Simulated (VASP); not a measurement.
Set up this calculation in VASP 6.6.1, as the native input.

```
Task                   : single point
Functional             : PBE
Potentials or basis    : VASP PAW PBE potentials, release 64 (P, As, Ga_d)
Cutoff                 : 500 eV
k mesh                 : 6 × 6 × 2
Occupations            : gaussian, width 0.01 eV
Spin                   : no spin polarisation
Dipole correction      : no
Further INCAR settings : ALGO = Normal; EDIFF = 1e-06; NBANDS = 26
```

The structure of Ga2AsP lies in POSCAR:

```
Ga2AsP
1.0
    3.9183897708      0.0000000000      0.0000000000
   -1.9591948854      3.3934250834      0.0000000000
    0.0000000000      0.0000000000      6.4588142266
P As Ga
1 1 2
Direct
    0.6666666667      0.3333333333     -0.0001326266
    0.3333333333      0.6666666667      0.4988408439
    0.6666666667      0.3333333333      0.6329185597
    0.3333333333      0.6666666667      0.1183732231
```

One way to write it, as run:

INCAR

```
PREC     = Accurate       # precision mode
ENCUT    = 500            # plane-wave cutoff, eV
EDIFF    = 1E-6           # SCF threshold, eV
ISMEAR   = 0              # smearing method
SIGMA    = 0.01           # smearing width, eV
LREAL    = F              # projectors in reciprocal space
LASPH    = T              # aspherical terms in the spheres
NELM     = 120            # most SCF steps
ALGO     = Normal         # electronic algorithm
ISIF     = 2              # what is computed and relaxed
LWAVE    = F              # write WAVECAR
LCHARG   = F              # write CHGCAR
GGA      = PE             # functional
NBANDS   = 26             # bands
GGA_COMPAT= F
```

KPOINTS

```
regular mesh
0
Gamma
  6 6 2
```

Potentials or basis: VASP PAW PBE potentials, release 64 (P, As, Ga_d).

Run with:

```sh
$ cat potpaw_PBE.64/P/POTCAR potpaw_PBE.64/As/POTCAR potpaw_PBE.64/Ga_d/POTCAR > POTCAR
$ mpirun -np 1 vasp_std > vasp.out
```

It gave:

The pressure is 2.6 GPa and the largest force is 0.055 eV/Å. The band gap on the k mesh is 0.88 eV.

Caveat: the k points lie up to 0.49 Å⁻¹ apart.

Run time: 26 s on 1 thread of Intel Xeon 8481C, on a shared host, peak memory 0.2 GiB.
